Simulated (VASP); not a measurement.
Here is a VASP 6.6.1 calculation.

File INCAR:

```
SYSTEM = ZrB2
PREC = Accurate
ENCUT = 500
EDIFF = 1E-6
ISMEAR = -1
SIGMA = 0.02
LREAL = .False.
LASPH = .True.
NELM = 120
ALGO = Normal
ISIF = 2
LWAVE = .False.
LCHARG = .True.
GGA = CA
LELF = .True.
LVHAR = .True.
NBANDS = 16
GGA_COMPAT = .False.
```

KPOINTS

```
Automatic mesh
0
Gamma
  15 15 11
  0 0 0
```

The input POSCAR:

```
ZrB2
1.0
    3.1379776086      0.0000000000      0.0000000000
   -1.5689888043      2.7175683256      0.0000000000
    0.0000000000      0.0000000000      3.4973106912
Zr B
1 2
Direct
    0.0000000000      0.0000000000      0.0000000000
    0.6666666667      0.3333333333      0.5000000000
    0.3333333333      0.6666666667      0.5000000000
```

Potentials or basis: VASP PAW LDA potentials, release 64 (Zr_sv, B).

Command:

```bash
$ cat potpaw_LDA.64/Zr_sv/POTCAR potpaw_LDA.64/B/POTCAR > POTCAR
$ mpirun -np 1 vasp_std > vasp.out
```

**Question.** Estimate the pressure.

**Answer.** -1.0 GPa.

**Question.** Predict the band gap on the k mesh.

**Answer.** Zero (bands 9 and 10 overlap by 0.94 eV).

Stress tensor (GPa, compression positive):
```
-0.86  0.00  0.00
 0.00 -0.86  0.00
 0.00  0.00 -1.17
```

Run time: the LDA single point behind this (3 atoms in its input) took 59 s of wall time on one MPI rank of Intel Xeon 8481C. The host was shared, so the time is rough.
